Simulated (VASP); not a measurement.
# Cs (Fm-3m) in VASP: single point with LDA

Aim: the single point of Cs with LDA.

Everything below comes from runs of VASP 6.6.1. Logs are shortened: lines on timing, memory, paths and dates and some standing lists are left out, and cuts for length are marked.

**1. The cell of the first run**

The structure is cubic, space group Fm-3m (No. 225). The conventional cell has a = 7.897 Å, b = 7.897 Å, c = 7.897 Å, α = 90.00°, β = 90.00°, γ = 90.00°.

This isn't the form of Cs at room conditions, which is bcc.

**2. Single point, LDA**

INCAR reads:

```
  ALGO = Normal
  EDIFF = 1E-6
  ENCUT = 520
  ISIF = 2
  ISMEAR = -1
  LASPH = True
  LCHARG = False
  LREAL = False
  LWAVE = False
  NBANDS = 10
  NELM = 80
  PREC = Accurate
  SIGMA = 0.08
```

KPOINTS reads:

```
k-points
0
Gamma
  8 8 8
```

POSCAR reads:

```
Cs
1.0
    0.0000000000      3.9483357400      3.9483357400
    3.9483357400      0.0000000000      3.9483357400
    3.9483357400      3.9483357400      0.0000000000
Cs
1
Direct
    0.0000000000      0.0000000000      0.0000000000
```

Potentials or basis: VASP PAW LDA potentials, release 64 (Cs_sv).

The run is started by

```bash
$ cat potpaw_LDA.64/Cs_sv/POTCAR > POTCAR
$ mpirun -np 1 vasp_std > vasp.out
```

OUTCAR:

```text
EDIFF = 1E-6
   ENCUT = 520
   ISIF = 2
   ISMEAR = -1
   LASPH = True
   LREAL = False
   NELM = 80
   PREC = Accurate

 ion  position               nearest neighbor table
   1  0.000  0.000  0.000-

  LATTYP: Found a face centered cubic cell.
 ALAT       =     7.8966714800

  Lattice vectors:

 A1 = (   0.0000000000,   3.9483357400,   3.9483357400)
 A2 = (   3.9483357400,   0.0000000000,   3.9483357400)
 A3 = (   3.9483357400,   3.9483357400,   0.0000000000)

Analysis of symmetry for initial positions (statically):
=====================================================================
 Subroutine PRICEL returns:
 Original cell was already a primitive cell.

 Routine SETGRP: Setting up the symmetry group for a
 face centered cubic supercell.

 Subroutine GETGRP returns: Found 48 space group operations
 (whereof 48 operations were pure point group operations)
 out of a pool of 48 trial point group operations.

The static configuration has the point symmetry O_h .

Analysis of symmetry for dynamics (positions and initial velocities):
=====================================================================
 Subroutine PRICEL returns:
 Original cell was already a primitive cell.

 Routine SETGRP: Setting up the symmetry group for a
 face centered cubic supercell.

 Subroutine GETGRP returns: Found 48 space group operations
 (whereof 48 operations were pure point group operations)
 out of a pool of 48 trial point group operations.

The dynamic configuration has the point symmetry O_h .

 Subroutine INISYM returns: Found 48 space group operations
 (whereof 48 operations are pure point group operations),
 and found     1 'primitive' translations

----------------------------------------------------------------------------------------

                                     Primitive cell

  volume of cell :     123.1040

  direct lattice vectors                    reciprocal lattice vectors
     0.000000000  3.948335740  3.948335740    -0.126635634  0.126635634  0.126635634
     3.948335740  0.000000000  3.948335740     0.126635634 -0.126635634  0.126635634
     3.948335740  3.948335740  0.000000000     0.126635634  0.126635634 -0.126635634

  length of vectors
     5.583789952  5.583789952  5.583789952     0.219339352  0.219339352  0.219339352

  position of ions in fractional coordinates (direct lattice)
     0.000000000  0.000000000  0.000000000

  ion indices of the primitive-cell ions
   primitive index   ion index
                 1           1

----------------------------------------------------------------------------------------

 KPOINTS: k-points

Automatic generation of k-mesh.
 Grid dimensions read from file:
 generate k-points for:    8    8    8

 Generating k-lattice:

  Cartesian coordinates                     Fractional coordinates (reciprocal lattice)
    -0.015829454  0.015829454  0.015829454     0.125000000  0.000000000  0.000000000
     0.015829454 -0.015829454  0.015829454     0.000000000  0.125000000  0.000000000
     0.015829454  0.015829454 -0.015829454     0.000000000  0.000000000  0.125000000

  Length of vectors
     0.027417419  0.027417419  0.027417419

  Shift w.r.t. Gamma in fractional coordinates (k-lattice)
     0.000000000  0.000000000  0.000000000

 Subroutine IBZKPT returns following result:
 ===========================================

 Found     29 irreducible k-points:

 Following reciprocal coordinates:
            Coordinates               Weight
  0.000000  0.000000  0.000000      1.000000
  0.125000  0.000000  0.000000      8.000000
  0.250000  0.000000  0.000000      8.000000
  0.375000  0.000000  0.000000      8.000000
  0.500000  0.000000  0.000000      4.000000
  0.125000  0.125000  0.000000      6.000000
[... 16 lines left out ...]
  0.500000  0.250000  0.125000     48.000000
 -0.375000  0.250000  0.125000     24.000000
 [... further k-points ...]
   k-points           NKPTS =     29   k-points in BZ     NKDIM =     29   number of bands    NBANDS=     10
   number of dos      NEDOS =    301   number of ions     NIONS =      1
   total plane-waves  NPLWV =  74088
   dimension x,y,z NGX =    42 NGY =   42 NGZ =   42
   dimension x,y,z NGXF=    84 NGYF=   84 NGZF=   84
   ions per type =               1
   NGX,Y,Z   is equivalent  to a cutoff of  12.50, 12.50, 12.50 a.u.
   NGXF,Y,Z  is equivalent  to a cutoff of  25.01, 25.01, 25.01 a.u.
 SYSTEM =  unknown system
   PREC   = accura    normal or accurate (medium, high low for compatibility)
   ISTART =      0    job   : 0-new  1-cont  2-samecut
   ICHARG =      2    charge: 1-file 2-atom 10-const
   ISPIN  =      1    spin polarized calculation?
   LNONCOLLINEAR =      F non collinear calculations
   LSORBIT =      F    spin-orbit coupling
   LASPH  =      T    aspherical Exc in radial PAW
   ENCUT  =  520.0 eV  38.22 Ry    6.18 a.u.  10.38 10.38 10.38*2*pi/ulx,y,z
   NELM   =     80;   NELMIN=  2; NELMDL= -5     # of ELM steps
   EDIFF  = 0.1E-05   stopping-criterion for ELM
   LREAL  =      F    real-space projection
   EDIFFG = 0.1E-04   stopping-criterion for IOM
   NSW    =      0    number of steps for IOM
   IBRION =     -1    ionic relax: 0-MD 1-quasi-New 2-CG
   NFREE  =      0    steps in history (QN), initial steepest desc. (CG)
   ISIF   =      2    stress and relaxation
   ISYM   =      2    0-nonsym 1-usesym 2-fastsym
   POTIM  = 0.5000    time-step for ionic-motion
   TEBEG  =    0.0;   TEEND  =   0.0 temperature during run
   PSTRESS=    0.0 pullay stress
   NELECT =       9.0000    total number of electrons
   NUPDOWN=      -1.0000    fix difference up-down
   EMIN   =  10.00;   EMAX   =-10.00  energy-range for DOS
   EFERMI =   0.00;   METHOD = LEGACY
   ISMEAR =    -1;   SIGMA  =   0.08  broadening in eV -4-tet -1-fermi 0-gaus
   EFERMI_NEDOS =   21; number of points for ismear=-14 and -15
   IALGO  =     38    algorithm
   IMIX   =      4    mixing-type and parameters
     AMIX     =   0.40;   BMIX     =  1.00
     AMIX_MAG =   1.60;   BMIX_MAG =  1.00
  volume/ion in A,a.u.               =     123.10       830.75
  Fermi-wavevector in a.u.,A,eV,Ry     =   0.684539  1.293591  6.375605  0.468594
  Thomas-Fermi vector in A             =   1.764221
   LORBIT       =      0    0 simple, 1 ext, 2 COOP (PROOUT), +10 PAW based schemes
   GGA     = CA    functional components
   LHFCALC =     F    Hartree Fock is set to
   AEXX    =    0.0000 exact exchange contribution
   IVDW    =     0    specifies the selected vdW correction
   LEPSILON=     F    determine dielectric tensor
   LRPA    =     F    only Hartree local field effects (RPA)
 non-spin polarized calculation
  energy-cutoff  :      520.00
  volume of cell :      123.10
 maximum number of plane-waves:      3339
 NGX is ok and might be reduce to    42

 number of electron       9.0000001 magnetization

 Free energy of the ion-electron system (eV)
  ---------------------------------------------------
  ext. energy  EPLUGINS =         0.00000000
  ---------------------------------------------------
  free energy    TOTEN  =        -0.96528559 eV

  energy without entropy =       -0.93637056  energy(sigma->0) =       -0.95082808

 E-fermi :   0.1097     XC(G=0):  -5.3698

 val. band max:        0.0834690012   @ k =   0.5000   0.0000   0.0000
 cond. band min:       0.1637529682   @ k =   0.5000   0.1250   0.0000
 fundamental gap:      0.0802839670
 Fermi energy:         0.1096877350

 k-point     1 :       0.0000    0.0000    0.0000
  band No.  band energies     occupation
      1     -23.7366      2.00000
      2     -10.4823      2.00000
      3     -10.4823      2.00000
      4     -10.4823      2.00000
      5      -1.4883      2.00000
      6       2.4748      0.00000
      7       2.4748      0.00000
      8       2.4748      0.00000
      9       3.4756      0.00000
     10       3.4756      0.00000

 k-point     2 :       0.1250    0.0000    0.0000
  band No.  band energies     occupation
      1     -23.7360      2.00000
      2     -10.4988      2.00000
      3     -10.4845      2.00000
      4     -10.4845      2.00000
      5      -1.3355      2.00000
      6       2.2132      0.00000
      7       2.5403      0.00000
      8       2.5403      0.00000
      9       3.3676      0.00000
     10       3.3676      0.00000

 k-point     3 :       0.2500    0.0000    0.0000
  band No.  band energies     occupation
      1     -23.7345      2.00000
      2     -10.5380      2.00000
      3     -10.4900      2.00000
      4     -10.4900      2.00000
      5      -0.9089      1.99999
      6       1.7201      0.00000
      7       2.5600      0.00000
      8       2.5600      0.00000
      9       3.4068      0.00000
     10       3.4068      0.00000

 k-point     4 :       0.3750    0.0000    0.0000
  band No.  band energies     occupation
      1     -23.7329      2.00000
      2     -10.5764      2.00000
      3     -10.4954      2.00000
      4     -10.4954      2.00000
      5      -0.3191      1.99064
      6       1.2254      0.00000
      7       2.4227      0.00000
      8       2.4227      0.00000
      9       3.8571      0.00000
     10       3.8571      0.00000
[... 222 lines left out ...]
 k-point    22 :       0.3750    0.2500    0.1250
  band No.  band energies     occupation
      1     -23.7333      2.00000
      2     -10.5476      2.00000
      3     -10.5102      2.00000
      4     -10.4969      2.00000
      5      -0.5458      1.99945
      6       1.5912      0.00000
      7       2.0679      0.00000
      8       2.8423      0.00000
      9       2.9968      0.00000
     10       3.9721      0.00000

 k-point    23 :       0.5000    0.2500    0.1250
  band No.  band energies     occupation
      1     -23.7320      2.00000
      2     -10.5683      2.00000
      3     -10.5224      2.00000
      4     -10.5033      2.00000
      5       0.0354      1.43344
      6       1.2734      0.00000
      7       1.7861      0.00000
      8       2.6945      0.00000
      9       3.4509      0.00000
     10       4.1572      0.00000

 k-point    24 :      -0.3750    0.2500    0.1250
  band No.  band energies     occupation
      1     -23.7315      2.00000
      2     -10.5771      2.00000
      3     -10.5262      2.00000
      4     -10.5068      2.00000
      5       0.5160      0.01237
      6       0.8930      0.00011
      7       1.7728      0.00000
      8       2.6010      0.00000
      9       3.5140      0.00000
     10       4.2765      0.00000

 [... further k-points ...]

------------------------ aborting loop because EDIFF is reached ----------------------------------------

  FORCE on cell =-STRESS in cart. coord.  units (eV):
  Direction    XX          YY          ZZ          XY          YZ          ZX
  --------------------------------------------------------------------------------------
  -------------------------------------------------------------------------------------
  Total       -0.3073348     -0.3073348     -0.3073348      0.0000000     -0.0000000      0.0000000
  in kB       -3.9999092     -3.9999092     -3.9999092      0.0000000     -0.0000000      0.0000000
  external PRESSURE =      -3.9999092 kB  Pullay stress =       0.0000000 kB

 VOLUME and BASIS-vectors are now :
 -----------------------------------------------------------------------------
  energy-cutoff  :      520.00
  volume of cell :      123.10
      direct lattice vectors                 reciprocal lattice vectors
     0.000000000  3.948335740  3.948335740    -0.126635634  0.126635634  0.126635634
     3.948335740  0.000000000  3.948335740     0.126635634 -0.126635634  0.126635634
     3.948335740  3.948335740  0.000000000     0.126635634  0.126635634 -0.126635634

 POSITION                                       TOTAL-FORCE (eV/Angst)
 -----------------------------------------------------------------------------------
      0.00000      0.00000      0.00000         0.000000      0.000000      0.000000
 -----------------------------------------------------------------------------------
    total drift:                                0.000000     -0.000000      0.000000

  FREE ENERGIE OF THE ION-ELECTRON SYSTEM (eV)
  ---------------------------------------------------
  free  energy   TOTEN  =        -0.9652855915 eV

  energy  without entropy=       -0.9363705639  energy(sigma->0) =       -0.95082808
```

Run time: 26 s. Hardware: 1 thread of Intel Xeon Platinum 8259CL at 2.50GHz (Skylake/Cascade Lake), shared host; peak memory 0.2 GiB.

Results:

```yaml
Free_energy: -0.9653 eV
Pressure: -0.4 GPa
Band_gap_on_the_k_mesh: zero (an odd number of electrons rules out a gap without spin polarisation)
```

Caveat: spin-orbit coupling is left out, which moves the levels of the heavy elements.

The gap in the log of VASP goes by the Fermi energy; the results here count the filled bands.